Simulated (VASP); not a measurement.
# BN (Cmcm) in VASP: single point with PBE

Aim: the single point of BN with PBE.

Everything below comes from runs of VASP 6.6.1. Logs are shortened: lines on timing, memory, paths and dates and some standing lists are left out, and cuts for length are marked.

### 1 The cell of the first run

The typed cell holds 36 atoms: a = 7.465 Å, b = 7.465 Å, c = 6.495 Å, α = 90.00°, β = 90.00°, γ = 120.00°.

### 2 Single point, PBE

Contents of INCAR:

```
PREC = Accurate ; ENCUT = 600
EDIFF = 1E-6 ; ISMEAR = 0
SIGMA = 0.01 ; LREAL = Auto
LASPH = T ; NELM = 120
ALGO = Normal ; ISIF = 2
LWAVE = F ; LCHARG = F
GGA = PE ; NBANDS = 96
GGA_COMPAT = F
```

Contents of KPOINTS:

```
Automatic mesh
0
Gamma
  1 1 1
  0.25 0.25 0.25
```

Contents of POSCAR:

```
BN
1.0
    7.4650312800      0.0000000000      0.0000000000
   -3.7325156400      6.4649067300      0.0000000000
    0.0000000000      0.0000000000      6.4954828800
B N
18 18
Direct
    0.1111968464      0.2221364869      0.2500000000
    0.2221364869      0.1111968464      0.7500000000
    0.1111968464      0.5554698202      0.2500000000
    0.2221364869      0.4445301798      0.7500000000
    0.1111968464      0.8888031536      0.2500000000
    0.2221364869      0.7778635131      0.7500000000
    0.4445301798      0.2221364869      0.2500000000
    0.5554698202      0.1111968464      0.7500000000
    0.4445301798      0.5554698202      0.2500000000
    0.5554698202      0.4445301798      0.7500000000
    0.4445301798      0.8888031536      0.2500000000
    0.5554698202      0.7778635131      0.7500000000
    0.7778635131      0.2221364869      0.2500000000
    0.8888031536      0.1111968464      0.7500000000
    0.7778635131      0.5554698202      0.2500000000
    0.8888031536      0.4445301798      0.7500000000
    0.7778635131      0.8888031536      0.2500000000
    0.8888031536      0.7778635131      0.7500000000
    0.1114069253      0.2219264080      0.7500000000
    0.2219264080      0.1114069253      0.2500000000
    0.1114069253      0.5552597413      0.7500000000
    0.2219264080      0.4447402587      0.2500000000
    0.1114069253      0.8885930747      0.7500000000
    0.2219264080      0.7780735920      0.2500000000
    0.4447402587      0.2219264080      0.7500000000
    0.5552597413      0.1114069253      0.2500000000
    0.4447402587      0.5552597413      0.7500000000
    0.5552597413      0.4447402587      0.2500000000
    0.4447402587      0.8885930747      0.7500000000
    0.5552597413      0.7780735920      0.2500000000
    0.7780735920      0.2219264080      0.7500000000
    0.8885930747      0.1114069253      0.2500000000
    0.7780735920      0.5552597413      0.7500000000
    0.8885930747      0.4447402587      0.2500000000
    0.7780735920      0.8885930747      0.7500000000
    0.8885930747      0.7780735920      0.2500000000
```

Potentials or basis: VASP PAW PBE potentials, release 64 (B, N).

On the command line:

```sh
$ cat potpaw_PBE.64/B/POTCAR potpaw_PBE.64/N/POTCAR > POTCAR
$ mpirun -np 1 vasp_std > vasp.out
```

OUTCAR:

```text
PREC = Accurate
   ENCUT = 600
   EDIFF = 1E-6
   ISMEAR = 0
   LREAL = Auto
   LASPH = T
   NELM = 120
   ISIF = 2
   GGA = PE

 ion  position               nearest neighbor table
   1  0.111  0.222  0.250-  20 1.43  32 1.44  22 1.44
   2  0.222  0.111  0.750-  19 1.43  23 1.44  25 1.44
   3  0.111  0.555  0.250-  22 1.43  34 1.44  24 1.44
   4  0.222  0.445  0.750-  21 1.43  27 1.44  19 1.44
   5  0.111  0.889  0.250-  24 1.43  36 1.44  20 1.44
   6  0.222  0.778  0.750-  23 1.43  29 1.44  21 1.44
[... 28 lines left out ...]
  35  0.778  0.889  0.750-  18 1.43  14 1.44  12 1.44
  36  0.889  0.778  0.250-  17 1.43   5 1.44  15 1.44

  LATTYP: Found a hexagonal cell.
 ALAT       =     7.4650312800
 C/A-ratio  =     0.8701213212

  Lattice vectors:

 A1 = (   7.4650312800,   0.0000000000,   0.0000000000)
 A2 = (  -3.7325156400,   6.4649067300,   0.0000000000)
 A3 = (   0.0000000000,   0.0000000000,   6.4954828800)

Analysis of symmetry for initial positions (statically):
=====================================================================
 Subroutine PRICEL returns following result:

  LATTYP: Found a hexagonal cell.
 ALAT       =     2.4883437605
 C/A-ratio  =     2.6103639630

  Lattice vectors:

 A1 = (   2.4883437605,   0.0000000000,   0.0000000000)
 A2 = (  -1.2441718799,   2.1549689098,   0.0000000000)
 A3 = (   0.0000000000,   0.0000000000,   6.4954828800)

   9 primitive cells build up your supercell.

 Routine SETGRP: Setting up the symmetry group for a
 hexagonal supercell.

 Subroutine GETGRP returns: Found  8 space group operations
 (whereof  4 operations were pure point group operations)
 out of a pool of 24 trial point group operations.

The static configuration has the point symmetry C_2h.
 The point group associated with its full space group is D_2h.

Analysis of symmetry for dynamics (positions and initial velocities):
=====================================================================
 Subroutine PRICEL returns following result:

  LATTYP: Found a hexagonal cell.
 ALAT       =     2.4883437605
 C/A-ratio  =     2.6103639630

  Lattice vectors:

 A1 = (   2.4883437605,   0.0000000000,   0.0000000000)
 A2 = (  -1.2441718799,   2.1549689098,   0.0000000000)
 A3 = (   0.0000000000,   0.0000000000,   6.4954828800)

   9 primitive cells build up your supercell.

 Routine SETGRP: Setting up the symmetry group for a
 hexagonal supercell.

 Subroutine GETGRP returns: Found  8 space group operations
 (whereof  4 operations were pure point group operations)
 out of a pool of 24 trial point group operations.

The dynamic configuration has the point symmetry C_2h.
 The point group associated with its full space group is D_2h.

 Subroutine INISYM returns: Found  8 space group operations
 (whereof  4 operations are pure point group operations),
 and found     9 'primitive' translations

----------------------------------------------------------------------------------------

                                     Primitive cell

  volume of cell :      34.8308

  direct lattice vectors                    reciprocal lattice vectors
     2.488343760  0.000000000  0.000000000     0.401873735  0.232021909  0.000000000
    -1.244171880  2.154968910  0.000000000     0.000000000  0.464043818  0.000000000
     0.000000000  0.000000000  6.495482880     0.000000000  0.000000000  0.153953142

  length of vectors
     2.488343760  2.488343760  6.495482880     0.464043818  0.464043818  0.153953142

  position of ions in fractional coordinates (direct lattice)
     0.333590539  0.666409461  0.250000000
     0.666409461  0.333590539  0.750000000
     0.334220776  0.665779224  0.750000000
     0.665779224  0.334220776  0.250000000

  ion indices of the primitive-cell ions
   primitive index   ion index
                 1           1
                 2           2
                 3          19
                 4          20

----------------------------------------------------------------------------------------

 KPOINTS: Automatic mesh

Automatic generation of k-mesh.
 Grid dimensions read from file:
 generate k-points for:    1    1    1

 Generating k-lattice:

  Cartesian coordinates                     Fractional coordinates (reciprocal lattice)
     0.133957912  0.077340636  0.000000000     1.000000000  0.000000000  0.000000000
     0.000000000  0.154681273  0.000000000     0.000000000  1.000000000  0.000000000
     0.000000000  0.000000000  0.153953142     0.000000000  0.000000000  1.000000000

  Length of vectors
     0.154681273  0.154681273  0.153953142

  Shift w.r.t. Gamma in fractional coordinates (k-lattice)
     0.250000000  0.250000000  0.250000000

 Subroutine IBZKPT returns following result:
 ===========================================

 Found      2 irreducible k-points:

 Following reciprocal coordinates:
            Coordinates               Weight
  0.250000  0.250000  0.250000      4.000000
 -0.250000  0.500000  0.250000      8.000000
   k-points           NKPTS =      2   k-points in BZ     NKDIM =      2   number of bands    NBANDS=     96
   number of dos      NEDOS =    301   number of ions     NIONS =     36
   total plane-waves  NPLWV = 194400
   dimension x,y,z NGX =    60 NGY =   60 NGZ =   54
   dimension x,y,z NGXF=   120 NGYF=  120 NGZF=  108
   ions per type =              18  18
   NGX,Y,Z   is equivalent  to a cutoff of  13.36, 13.36, 13.82 a.u.
   NGXF,Y,Z  is equivalent  to a cutoff of  26.72, 26.72, 27.64 a.u.
 SYSTEM =  unknown system
   PREC   = accura    normal or accurate (medium, high low for compatibility)
   ISTART =      0    job   : 0-new  1-cont  2-samecut
   ICHARG =      2    charge: 1-file 2-atom 10-const
   ISPIN  =      1    spin polarized calculation?
   LNONCOLLINEAR =      F non collinear calculations
   LSORBIT =      F    spin-orbit coupling
   LASPH  =      T    aspherical Exc in radial PAW
   ENCUT  =  600.0 eV  44.10 Ry    6.64 a.u.  14.91 14.91 12.97*2*pi/ulx,y,z
   NELM   =    120;   NELMIN=  2; NELMDL= -5     # of ELM steps
   EDIFF  = 0.1E-05   stopping-criterion for ELM
   LREAL  =      T    real-space projection
   EDIFFG = 0.1E-04   stopping-criterion for IOM
   NSW    =      0    number of steps for IOM
   IBRION =     -1    ionic relax: 0-MD 1-quasi-New 2-CG
   NFREE  =      0    steps in history (QN), initial steepest desc. (CG)
   ISIF   =      2    stress and relaxation
   ISYM   =      2    0-nonsym 1-usesym 2-fastsym
   POTIM  = 0.5000    time-step for ionic-motion
   TEBEG  =    0.0;   TEEND  =   0.0 temperature during run
   PSTRESS=    0.0 pullay stress
   NELECT =     144.0000    total number of electrons
   NUPDOWN=      -1.0000    fix difference up-down
   EMIN   =  10.00;   EMAX   =-10.00  energy-range for DOS
   EFERMI =   0.00;   METHOD = LEGACY
   ISMEAR =     0;   SIGMA  =   0.01  broadening in eV -4-tet -1-fermi 0-gaus
   EFERMI_NEDOS =   21; number of points for ismear=-14 and -15
   IALGO  =     38    algorithm
   IMIX   =      4    mixing-type and parameters
     AMIX     =   0.40;   BMIX     =  1.00
     AMIX_MAG =   1.60;   BMIX_MAG =  1.00
  volume/ion in A,a.u.               =       8.71        58.76
  Fermi-wavevector in a.u.,A,eV,Ry     =   1.263166  2.387038 21.709310  1.595589
  Thomas-Fermi vector in A             =   2.396537
   LORBIT       =      0    0 simple, 1 ext, 2 COOP (PROOUT), +10 PAW based schemes
   GGA     = PE    functional components
   LHFCALC =     F    Hartree Fock is set to
   AEXX    =    0.0000 exact exchange contribution
   IVDW    =     0    specifies the selected vdW correction
   LEPSILON=     F    determine dielectric tensor
   LRPA    =     F    only Hartree local field effects (RPA)
 non-spin polarized calculation
 Gauss-broadening in eV      SIGMA  =   0.01
  energy-cutoff  :      600.00
  volume of cell :      313.48
 maximum number of plane-waves:     10470
   NGX = 29   NGY = 29   NGZ = 25

 number of electron     143.9999979 magnetization

 Free energy of the ion-electron system (eV)
  ---------------------------------------------------
  ext. energy  EPLUGINS =         0.00000000
  ---------------------------------------------------
  free energy    TOTEN  =      -316.59801570 eV

  energy without entropy =     -316.59801570  energy(sigma->0) =     -316.59801570

 E-fermi :   2.3952     XC(G=0): -10.2546

 val. band max:        2.2878196293   @ k =   0.2500   0.2500   0.2500
 cond. band min:       7.0832037174   @ k =   0.2500   0.2500   0.2500
 fundamental gap:      4.7953840881
 Fermi energy:         2.3951543652

 k-point     1 :       0.2500    0.2500    0.2500
  band No.  band energies     occupation
      1     -14.9518      2.00000
      2     -14.7194      2.00000
      3     -14.4254      2.00000
      4     -14.4254      2.00000
      5     -14.2087      2.00000
      6     -14.2087      2.00000
[... 76 lines left out ...]
     83       9.3376      0.00000
     84       9.7132      0.00000

 k-point     2 :      -0.2500    0.5000    0.2500
  band No.  band energies     occupation
      1     -14.9528      2.00000
      2     -14.7204      2.00000
      3     -14.4264      2.00000
      4     -14.4239      2.00000
      5     -14.2098      2.00000
      6     -14.2071      2.00000
[... 76 lines left out ...]
     83       9.3344      0.00000
     84       9.7306      0.00000
 [bands above 84 left out]

------------------------ aborting loop because EDIFF is reached ----------------------------------------

  FORCE on cell =-STRESS in cart. coord.  units (eV):
  Direction    XX          YY          ZZ          XY          YZ          ZX
  --------------------------------------------------------------------------------------
  -------------------------------------------------------------------------------------
  Total       22.4676700     21.1785592      6.9368810     -1.1164027     -0.0000000      0.0000000
  in kB      114.8320929    108.2434573     35.4543467     -5.7059259     -0.0000000      0.0000000
  external PRESSURE =      86.1766323 kB  Pullay stress =       0.0000000 kB

 VOLUME and BASIS-vectors are now :
 -----------------------------------------------------------------------------
  energy-cutoff  :      600.00
  volume of cell :      313.48
      direct lattice vectors                 reciprocal lattice vectors
     7.465031280  0.000000000  0.000000000     0.133957912  0.077340636  0.000000000
    -3.732515640  6.464906730  0.000000000     0.000000000  0.154681273  0.000000000
     0.000000000  0.000000000  6.495482880     0.000000000  0.000000000  0.153953142

 POSITION                                       TOTAL-FORCE (eV/Angst)
 -----------------------------------------------------------------------------------
      0.00096      1.43609      1.62387        -0.185167      0.106906     -0.000000
      1.24321      0.71888      4.87161         0.185167     -0.106906     -0.000000
     -1.24321      3.59106      1.62387        -0.185167      0.106906      0.000000
     -0.00096      2.87385      4.87161         0.185167     -0.106906      0.000000
     -2.48738      5.74603      1.62387        -0.185167      0.106906      0.000000
     -1.24513      5.02882      4.87161         0.185167     -0.106906      0.000000
[... 28 lines left out ...]
      2.49166      5.74467      4.87161        -0.187257      0.108113     -0.000000
      3.72920      5.03017      1.62387         0.187257     -0.108113      0.000000
 -----------------------------------------------------------------------------------
    total drift:                                0.000000     -0.000000      0.000000

  FREE ENERGIE OF THE ION-ELECTRON SYSTEM (eV)
  ---------------------------------------------------
  free  energy   TOTEN  =      -316.5980156953 eV

  energy  without entropy=     -316.5980156953  energy(sigma->0) =     -316.59801570
```

It took 2.8 min on 1 thread of Intel Xeon 8481C, shared host; peak memory 0.44 GiB.

What came out:

- Free energy: -316.5980 eV
- Pressure: 8.6 GPa
- Largest force: 0.216 eV/Å
- Band gap on the k mesh: 4.80 eV

Forces in eV/Å, atoms in the order of the input:
```
B   -0.185  0.107  0.000
B    0.185 -0.107  0.000
B   -0.185  0.107  0.000
B    0.185 -0.107  0.000
B   -0.185  0.107  0.000
B    0.185 -0.107  0.000
B   -0.185  0.107  0.000
B    0.185 -0.107  0.000
B   -0.185  0.107  0.000
B    0.185 -0.107  0.000
B   -0.185  0.107  0.000
B    0.185 -0.107  0.000
B   -0.185  0.107  0.000
B    0.185 -0.107  0.000
B   -0.185  0.107  0.000
B    0.185 -0.107  0.000
B   -0.185  0.107  0.000
B    0.185 -0.107  0.000
N   -0.187  0.108  0.000
N    0.187 -0.108  0.000
N   -0.187  0.108  0.000
N    0.187 -0.108  0.000
N   -0.187  0.108  0.000
N    0.187 -0.108  0.000
N   -0.187  0.108  0.000
N    0.187 -0.108  0.000
N   -0.187  0.108  0.000
N    0.187 -0.108  0.000
N   -0.187  0.108  0.000
N    0.187 -0.108  0.000
N   -0.187  0.108  0.000
N    0.187 -0.108  0.000
N   -0.187  0.108  0.000
N    0.187 -0.108  0.000
N   -0.187  0.108  0.000
N    0.187 -0.108  0.000
```

Caveat: the stress differs along the axes, from 4 to 11 GPa; a shifted mesh leaves out Γ, where band edges can lie; this functional lacks dispersion, which binds layers or chains, so the pressure and a relaxed spacing across them are unreliable. A k mesh can miss the band edges.
